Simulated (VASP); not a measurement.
# TiS2 (P-3m1) in VASP: single point with PBE+U

Aim: the single point of TiS2 with PBE+U.

All numbers are computed with VASP 6.6.1; they aren't measurements. Logs are shortened: lines on timing, memory, paths and dates and some standing lists are left out, and cuts for length are marked.

**1. The cell of the first run**

Symmetry: P-3m1, No. 164, trigonal system. Conventional cell: a = 3.397 Å, b = 3.397 Å, c = 5.691 Å, α = 90.00°, β = 90.00°, γ = 120.00°. Within 3.2 Å of Ti (site symmetry -3m) lie 6 S at 2.42 Å. S (site symmetry 3m) has 3 Ti at 2.42 Å within 3.2 Å.

**2. Single point, PBE+U, collinear spin**

The input, INCAR:

```
  PREC = Accurate
  ENCUT = 500
  EDIFF = 1E-6
  ISMEAR = -1
  SIGMA = 0.02
  LREAL = False
  LASPH = True
  NELM = 200
  ALGO = Normal
  ISIF = 2
  LWAVE = False
  LCHARG = False
  ISPIN = 2
  MAGMOM = 1 1 0 0 0 0
  LORBIT = 11
  LMAXMIX = 4
  LDAU = True
  LDAUTYPE = 2
  LDAUL = 2 -1
  LDAUU = 6.8 0
  LDAUJ = 0 0
  LDAUPRINT = 1
  GGA = PE
  NBANDS = 37
  ISYM = 0
  GGA_COMPAT = False
```

The input, KPOINTS:

```
Automatic mesh
0
Gamma
  7 4 4
```

The input, POSCAR:

```
TiS2
1.0
    3.3970007400      0.0000000000      0.0000000000
   -3.3970007400      5.8837778700      0.0000000000
    0.0000000000      0.0000000000      5.6910000000
Ti S
2 4
Direct
    0.0000000000      0.0000000000      0.0000000000
    0.0000000000      0.5000000000      0.0000000000
    0.3333333300      0.3333333300      0.2500000000
    0.3333333300      0.8333333300      0.2500000000
    0.6666666700      0.1666666700      0.7500000000
    0.6666666700      0.6666666700      0.7500000000
```

Potentials or basis: VASP PAW PBE potentials, release 64 (Ti_sv, S).

Launch:

```bash
> cat potpaw_PBE.64/Ti_sv/POTCAR potpaw_PBE.64/S/POTCAR > POTCAR
> mpirun -np 1 vasp_std > vasp.out
```

OUTCAR:

```text
PREC = Accurate
   ENCUT = 500
   EDIFF = 1E-6
   ISMEAR = -1
   LREAL = False
   LASPH = True
   NELM = 200
   ISIF = 2
   ISPIN = 2
   LORBIT = 11
   GGA = PE
   ISYM = 0

 ion  position               nearest neighbor table
   1  0.000  0.000  0.000-   3 2.42   6 2.42   5 2.42   4 2.42   4 2.42   5 2.42
   2  0.000  0.500  0.000-   4 2.42   5 2.42   6 2.42   3 2.42   6 2.42   3 2.42
   3  0.333  0.333  0.250-   1 2.42   2 2.42   2 2.42
   4  0.333  0.833  0.250-   2 2.42   1 2.42   1 2.42
   5  0.667  0.167  0.750-   2 2.42   1 2.42   1 2.42
   6  0.667  0.667  0.750-   1 2.42   2 2.42   2 2.42

IMPORTANT INFORMATION: All symmetrisations will be switched off!
NOSYMM: (Re-)initialisation of all symmetry stuff for point group C_1.

----------------------------------------------------------------------------------------

                                     Primitive cell

  volume of cell :     113.7471

  direct lattice vectors                    reciprocal lattice vectors
     3.397000740  0.000000000  0.000000000     0.294377328  0.169958830  0.000000000
    -3.397000740  5.883777870  0.000000000     0.000000000  0.169958830  0.000000000
     0.000000000  0.000000000  5.691000000     0.000000000  0.000000000  0.175716043

  length of vectors
     3.397000740  6.794001476  5.691000000     0.339917659  0.169958830  0.175716043

  position of ions in fractional coordinates (direct lattice)
     0.000000000  0.000000000  0.000000000
     0.000000000  0.500000000  0.000000000
     0.333333330  0.333333330  0.250000000
     0.333333330  0.833333330  0.250000000
     0.666666670  0.166666670  0.750000000
     0.666666670  0.666666670  0.750000000

  ion indices of the primitive-cell ions
   primitive index   ion index
                 1           1
                 2           2
                 3           3
                 4           4
                 5           5
                 6           6

----------------------------------------------------------------------------------------

 KPOINTS: Automatic mesh

Automatic generation of k-mesh.
 Grid dimensions read from file:
 generate k-points for:    7    4    4

 Generating k-lattice:

  Cartesian coordinates                     Fractional coordinates (reciprocal lattice)
     0.042053904  0.024279833  0.000000000     0.142857143 -0.000000000  0.000000000
     0.000000000  0.042489707  0.000000000     0.000000000  0.250000000  0.000000000
     0.000000000  0.000000000  0.043929011     0.000000000  0.000000000  0.250000000

  Length of vectors
     0.048559666  0.042489707  0.043929011

  Shift w.r.t. Gamma in fractional coordinates (k-lattice)
     0.000000000  0.000000000  0.000000000

 -----------------------------------------------------------------------------
|                                                                             |
|           W    W    AA    RRRRR   N    N  II  N    N   GGGG   !!!           |
|           W    W   A  A   R    R  NN   N  II  NN   N  G    G  !!!           |
|           W    W  A    A  R    R  N N  N  II  N N  N  G       !!!           |
|           W WW W  AAAAAA  RRRRR   N  N N  II  N  N N  G  GGG   !            |
|           WW  WW  A    A  R   R   N   NN  II  N   NN  G    G                |
[... 133 lines left out ...]
  o =  0.0706  v =  0.0004  0.5667  0.0175  0.0001  0.8237  0.0000  0.0000  0.0000  0.0000  0.0000      0.0000  0.0000  0.0000  0.0000  0.0000  0.0000  0.0000  0.0000  0.0000  0.0000
  o =  0.0706  v =  0.0000  0.0000  0.0000  0.0000  0.0000  0.0003  0.5667  0.0174  0.0001  0.8237      0.0000  0.0000  0.0000  0.0000  0.0000  0.0000  0.0000  0.0000  0.0000  0.0000
  o =  0.0714  v =  0.8252  0.0002 -0.0165  0.5647 -0.0003  0.0000  0.0000  0.0000  0.0000  0.0000      0.0000  0.0000  0.0000  0.0000  0.0000  0.0000  0.0000  0.0000  0.0000  0.0000
  o =  0.0714  v =  0.0000  0.0000  0.0000  0.0000  0.0000  0.8252  0.0003 -0.0164  0.5647 -0.0002      0.0000  0.0000  0.0000  0.0000  0.0000  0.0000  0.0000  0.0000  0.0000  0.0000
  o =  0.2905  v =  0.0579 -0.8196 -0.0004 -0.0840  0.5639  0.0000  0.0000  0.0000  0.0000  0.0000      0.0000  0.0000  0.0000  0.0000  0.0000  0.0000  0.0000  0.0000  0.0000  0.0000
  o =  0.2905  v =  0.0000  0.0000  0.0000  0.0000  0.0000  0.0579 -0.8195 -0.0004 -0.0840  0.5639      0.0000  0.0000  0.0000  0.0000  0.0000  0.0000  0.0000  0.0000  0.0000  0.0000
  o =  0.2910  v = -0.5618 -0.0839 -0.0005  0.8210  0.0579  0.0000  0.0000  0.0000  0.0000  0.0000      0.0000  0.0000  0.0000  0.0000  0.0000  0.0000  0.0000  0.0000  0.0000  0.0000
  o =  0.2910  v =  0.0000  0.0000  0.0000  0.0000  0.0000 -0.5618 -0.0840 -0.0005  0.8210  0.0580      0.0000  0.0000  0.0000  0.0000  0.0000  0.0000  0.0000  0.0000  0.0000  0.0000

atom =   2  type =  1  l = 2

 onsite density matrix

spin component  1

  0.1414 -0.0000 -0.0000 -0.1023  0.0000
 -0.0000  0.2199  0.0002 -0.0000 -0.1027
 -0.0000  0.0002  0.0634 -0.0002  0.0000
 -0.1023 -0.0000 -0.0002  0.2209  0.0001
  0.0000 -0.1027  0.0000  0.0001  0.1413

spin component  2

  0.1414 -0.0000 -0.0000 -0.1023  0.0000
 -0.0000  0.2199  0.0002 -0.0000 -0.1027
 -0.0000  0.0002  0.0634 -0.0002  0.0000
 -0.1023 -0.0000 -0.0002  0.2209  0.0001
  0.0000 -0.1027  0.0000  0.0001  0.1413

 occupancies and eigenvectors

  o =  0.0634  v =  0.0133 -0.0103  0.9997  0.0097 -0.0141  0.0000  0.0000  0.0000  0.0000  0.0000      0.0000  0.0000  0.0000  0.0000  0.0000  0.0000  0.0000  0.0000  0.0000  0.0000
  o =  0.0634  v =  0.0000  0.0000  0.0000  0.0000  0.0000  0.0133 -0.0102  0.9997  0.0097 -0.0140      0.0000  0.0000  0.0000  0.0000  0.0000  0.0000  0.0000  0.0000  0.0000  0.0000
  o =  0.0706  v =  0.0004  0.5667  0.0175  0.0001  0.8237  0.0000  0.0000  0.0000  0.0000  0.0000      0.0000  0.0000  0.0000  0.0000  0.0000  0.0000  0.0000  0.0000  0.0000  0.0000
  o =  0.0706  v =  0.0000  0.0000  0.0000  0.0000  0.0000  0.0004  0.5667  0.0174  0.0001  0.8237      0.0000  0.0000  0.0000  0.0000  0.0000  0.0000  0.0000  0.0000  0.0000  0.0000
  o =  0.0714  v =  0.8252  0.0002 -0.0165  0.5647 -0.0003  0.0000  0.0000  0.0000  0.0000  0.0000      0.0000  0.0000  0.0000  0.0000  0.0000  0.0000  0.0000  0.0000  0.0000  0.0000
  o =  0.0714  v =  0.0000  0.0000  0.0000  0.0000  0.0000  0.8252  0.0003 -0.0164  0.5647 -0.0002      0.0000  0.0000  0.0000  0.0000  0.0000  0.0000  0.0000  0.0000  0.0000  0.0000
  o =  0.2905  v =  0.0578 -0.8196 -0.0004 -0.0839  0.5639  0.0000  0.0000  0.0000  0.0000  0.0000      0.0000  0.0000  0.0000  0.0000  0.0000  0.0000  0.0000  0.0000  0.0000  0.0000
  o =  0.2905  v =  0.0000  0.0000  0.0000  0.0000  0.0000  0.0579 -0.8195 -0.0004 -0.0841  0.5638      0.0000  0.0000  0.0000  0.0000  0.0000  0.0000  0.0000  0.0000  0.0000  0.0000
  o =  0.2910  v = -0.5618 -0.0839 -0.0005  0.8210  0.0579  0.0000  0.0000  0.0000  0.0000  0.0000      0.0000  0.0000  0.0000  0.0000  0.0000  0.0000  0.0000  0.0000  0.0000  0.0000
  o =  0.2910  v =  0.0000  0.0000  0.0000  0.0000  0.0000 -0.5618 -0.0841 -0.0005  0.8210  0.0580      0.0000  0.0000  0.0000  0.0000  0.0000  0.0000  0.0000  0.0000  0.0000  0.0000

 number of electron      47.9999996 magnetization      -0.0000140

 Free energy of the ion-electron system (eV)
  ---------------------------------------------------
  ext. energy  EPLUGINS =         0.00000000
  ---------------------------------------------------
  free energy    TOTEN  =       -30.90902709 eV

  energy without entropy =      -30.90902709  energy(sigma->0) =      -30.90902709

 E-fermi :   6.1465     XC(G=0): -10.1437

 val. band max:        5.8182636744   @ k =   0.0000   0.0000   0.0000
 cond. band min:       6.4620863019   @ k =   0.0000   0.0000   0.5000
 fundamental gap:      0.6438226275
 Fermi energy:         6.1465052665

 spin component 1

 k-point     1 :       0.0000    0.0000    0.0000
  band No.  band energies     occupation
      1     -53.6366      1.00000
      2     -53.6251      1.00000
      3     -29.8650      1.00000
      4     -29.7809      1.00000
      5     -29.7718      1.00000
      6     -29.7582      1.00000
[... 1865 lines left out ...]
     35      13.2938      0.00000
     36      14.1166      0.00000

 [... further k-points ...]

 [bands above 36 left out]

------------------------ aborting loop because EDIFF is reached ----------------------------------------

  FORCE on cell =-STRESS in cart. coord.  units (eV):
  Direction    XX          YY          ZZ          XY          YZ          ZX
  --------------------------------------------------------------------------------------
  -------------------------------------------------------------------------------------
  Total        6.3337920      6.2393309      4.7061720     -0.0151109      0.0027905      0.0022208
  in kB       89.2141790     87.8836536     66.2884534     -0.2128434      0.0393047      0.0312816
  external PRESSURE =      81.1287620 kB  Pullay stress =       0.0000000 kB

 VOLUME and BASIS-vectors are now :
 -----------------------------------------------------------------------------
  energy-cutoff  :      500.00
  volume of cell :      113.75
      direct lattice vectors                 reciprocal lattice vectors
     3.397000740  0.000000000  0.000000000     0.294377328  0.169958830  0.000000000
    -3.397000740  5.883777870  0.000000000     0.000000000  0.169958830  0.000000000
     0.000000000  0.000000000  5.691000000     0.000000000  0.000000000  0.175716043

 POSITION                                       TOTAL-FORCE (eV/Angst)
 -----------------------------------------------------------------------------------
      0.00000      0.00000      0.00000        -0.000002      0.000001      0.000001
     -1.69850      2.94189      0.00000         0.000004      0.000000     -0.000000
      0.00000      1.96126      1.42275         0.000305      0.000499      0.397786
     -1.69850      4.90315      1.42275         0.000306      0.000462      0.397797
      1.69850      0.98063      4.26825        -0.000307     -0.000461     -0.397797
      0.00000      3.92252      4.26825        -0.000307     -0.000500     -0.397787
 -----------------------------------------------------------------------------------
    total drift:                                0.000002      0.000001     -0.000001

  FREE ENERGIE OF THE ION-ELECTRON SYSTEM (eV)
  ---------------------------------------------------
  free  energy   TOTEN  =       -30.9090270910 eV

  energy  without entropy=      -30.9090270891  energy(sigma->0) =      -30.90902709

 total charge

# of ion       s       p       d       tot
------------------------------------------
    1        2.214   6.233   1.554  10.000
    2        2.214   6.233   1.554  10.000
    3        1.353   2.419   0.000   3.773
    4        1.353   2.419   0.000   3.773
    5        1.353   2.419   0.000   3.773
    6        1.353   2.419   0.000   3.773
--------------------------------------------------
tot          9.841  22.142   3.108  35.091

 magnetization (x)

# of ion       s       p       d       tot
------------------------------------------
    1       -0.000   0.000  -0.000  -0.000
    2       -0.000   0.000  -0.000  -0.000
    3       -0.000   0.000   0.000   0.000
    4       -0.000   0.000   0.000   0.000
    5       -0.000   0.000   0.000   0.000
    6       -0.000   0.000   0.000   0.000
--------------------------------------------------
tot         -0.000   0.000  -0.000  -0.000
```

It took 8.5 min on 1 thread of Intel Xeon Platinum 8259CL at 2.50GHz (Skylake/Cascade Lake), shared host; peak memory 0.48 GiB.

What came out:

* Free energy: -30.9090 eV
* Pressure: 8.1 GPa
* Largest force: 0.398 eV/Å
* Band gap on the k mesh: 0.64 eV
* Net moment: 0.00 μB per cell
* Valence electrons inside the program's atomic spheres: Ti 10.00; S 3.77

Forces on the atoms (eV/Å):
```
Ti   0.000  0.000  0.000
Ti   0.000  0.000  0.000
S    0.000  0.000  0.398
S    0.000  0.000  0.398
S    0.000  0.000 -0.398
S    0.000 -0.001 -0.398
```

Stress tensor (GPa, compression positive):
```
 8.92 -0.02  0.00
-0.02  8.79  0.00
 0.00  0.00  6.63
```

Eigenvalues of the final occupation matrices:
```
    site  spin  trace               eigenvalues
site 1 d     1   0.79  0.06 0.07 0.07 0.29 0.29
site 1 d     2   0.79  0.06 0.07 0.07 0.29 0.29
site 2 d     1   0.79  0.06 0.07 0.07 0.29 0.29
site 2 d     2   0.79  0.06 0.07 0.07 0.29 0.29
```

Caveat: the cell stands under pressure; an odd mesh through Γ misses points on the zone boundary, where band edges can lie.
